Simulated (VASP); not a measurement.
Input of a VASP 6.6.1 run:

INCAR

```
SYSTEM = AsPt
  PREC = Accurate
  ENCUT = 520
  EDIFF = 1E-6
  ISMEAR = 0
  SIGMA = 0.05
  LREAL = .False.
  LASPH = .True.
  NELM = 100
  ALGO = Normal
  ISIF = 2
  LWAVE = .False.
  LCHARG = .False.
  GGA = PE
  NBANDS = 14
```

Contents of KPOINTS:

```
Automatic mesh
0
Gamma
  12 12 12
  0 0 0
```

POSCAR

```
AsPt
1.0
   -0.0026969967      2.8554975002      2.8015563733
    2.7752547517      0.0082938527      2.7905655238
    2.7668478093      2.8360997083      0.0167007951
Pt As
1 1
Direct
   -0.0022192497     -0.0005897457     -0.0024570391
    0.2522192497      0.2505897457      0.2524570391
```

Potentials or basis: VASP PAW PBE potentials, release 64 (Pt, As).

The run is started by

```bash
$ cat potpaw_PBE.64/Pt/POTCAR potpaw_PBE.64/As/POTCAR > POTCAR
$ mpirun -np 1 vasp_std > vasp.out
```

Question: Estimate the band gap on the k mesh.

Answer: Zero (an odd number of electrons rules out a gap without spin polarisation).

Question: Estimate the largest force.

Answer: 0.408 eV/Å.

Question: Predict the pressure.

Answer: 1.6 GPa.

Forces on the atoms (eV/Å):
```
Pt   0.279  0.287  0.079
As  -0.279 -0.287 -0.079
```

Caveat: the cell differs from its parent crystal (atoms moved at random and the cell strained at random); spin-orbit coupling is left out, which moves the levels of the heavy elements.

Timing: the PBE single point behind this (2 atoms in its input) needed 3.4 min on one MPI rank of Intel Xeon 6975P-C (Granite Rapids). The host was shared with other jobs.
